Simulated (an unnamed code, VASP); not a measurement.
## One calculation of BaO, two programs

```
CELL_PARAMETERS angstrom
0.00000 2.71283 2.71283
2.71283 0.00000 2.71283
2.71283 2.71283 0.00000
ATOMIC_POSITIONS crystal
Ba 0.00000 0.00000 0.00000
O 0.50000 0.50000 0.50000
```

Alike in both runs: task single point; functional r2SCAN; k mesh 8 × 8 × 8; occupations fermi-dirac, width 0.05 eV; no spin polarisation.

|  | VASP | unnamed code |
| --- | --- | --- |
| version | VASP 6.6.1 | unnamed code |
| potentials or method | VASP PAW PBE potentials, release 64 (Ba_sv, O) | unnamed-code PAW |
| plane-wave cutoff (eV) | 660 | 500 |
| valence electrons in the cell | 16 | 16 |

|  | VASP | unnamed code | unnamed code less VASP |
| --- | --- | --- | --- |
| gap on the k mesh at the Fermi level (eV) | 2.07 | 2.14 | +0.068 |
| least direct gap on the mesh (eV) | 2.07 | 2.14 | +0.068 |
| pressure (GPa) | 7.8 | 5.7 | -2.07 |

VASP's potentials were made for PBE, not for r2SCAN. The functional is the same, so the differences come from potentials, cutoffs and numerics.

Neither program's run includes spin-orbit coupling.

Cost of the runs:

|  | VASP | unnamed code |
| --- | --- | --- |
| wall time | not given | 2.8 s |
| run on | 1 core | 2 threads |
| processor | Intel Xeon 6975P-C (Granite Rapids) | AMD EPYC 7R43 (Zen 3) |
| launch command | `mpirun -np 1 vasp_std > vasp.out` | `dft run input.yaml --threads 2 --pin off --max-ram 5632MiB --backend cpu --events-out ev --progress --plain --runs-dir out` |

Each time is that of a single run on a shared host, so it is rough. A time includes anything else that the run computed. The unnamed code was a development build. These times show the scale of the cost.
